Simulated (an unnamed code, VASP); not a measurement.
MgSe: VASP beside the unnamed code

```xyz
4
Lattice="4.1644 0.0000 0.0000 -2.0822 3.6065 0.0000 0.0000 0.0000 6.7246" Properties=species:S:1:pos:R:3 pbc="T T T"
Mg    2.0822    1.2022    3.3509
Mg    0.0000    2.4043    6.7132
Se    2.0822    1.2022    5.8954
Se    0.0000    2.4043    2.5331
```

Change from the starting cell: volume scaled by 0.96.

Alike in both runs: task single point; functional PBEsol; k mesh 7 × 7 × 4; occupations fermi-dirac, width 0.01 eV; no spin polarisation.

|  | VASP | unnamed code |
| --- | --- | --- |
| version | VASP 6.6.1 | unnamed code |
| potentials or method | VASP PAW PBE potentials, release 64 (Mg, Se), cutoff 600 eV | all-electron LAPW, scalar-relativistic |

The unnamed code gave:

```
gap on the k mesh at the Fermi level (eV)                     : 2.69
pressure (GPa)                                                : 1.8
traceless stress, the component that is largest in VASP (GPa) : -0.07
rms of the force components (eV/Å)                            : 0.010
```

Which values does VASP return?

gap on the k mesh at the Fermi level (eV): 2.70; pressure (GPa): 1.8; traceless stress, the component that is largest in VASP (GPa): -0.07; rms of the force components (eV/Å): 0.010.

VASP's potentials were made for PBE, not for PBEsol. Atom by atom the forces differ by 0.000 eV/Å (rms over components). The unnamed code ran all-electron here, and VASP with PAW potentials.

Cost of the runs:

|  | VASP | unnamed code |
| --- | --- | --- |
| wall time | not given | 60 s |
| run on | 1 core | 1 thread |
| processor | Intel Xeon Platinum 8488C (Sapphire Rapids) | Arm Neoverse V1 |
| launch command | `mpirun -np 1 vasp_std > vasp.out` | `dft run input.yaml --threads 1 --pin off --max-ram 6144MiB --backend cpu --events-out ev --progress --plain --runs-dir out` |

Each time is that of a single run on a shared host, so it is rough. A time includes anything else that the run computed. The unnamed code was a development build. These times show the scale of the cost.
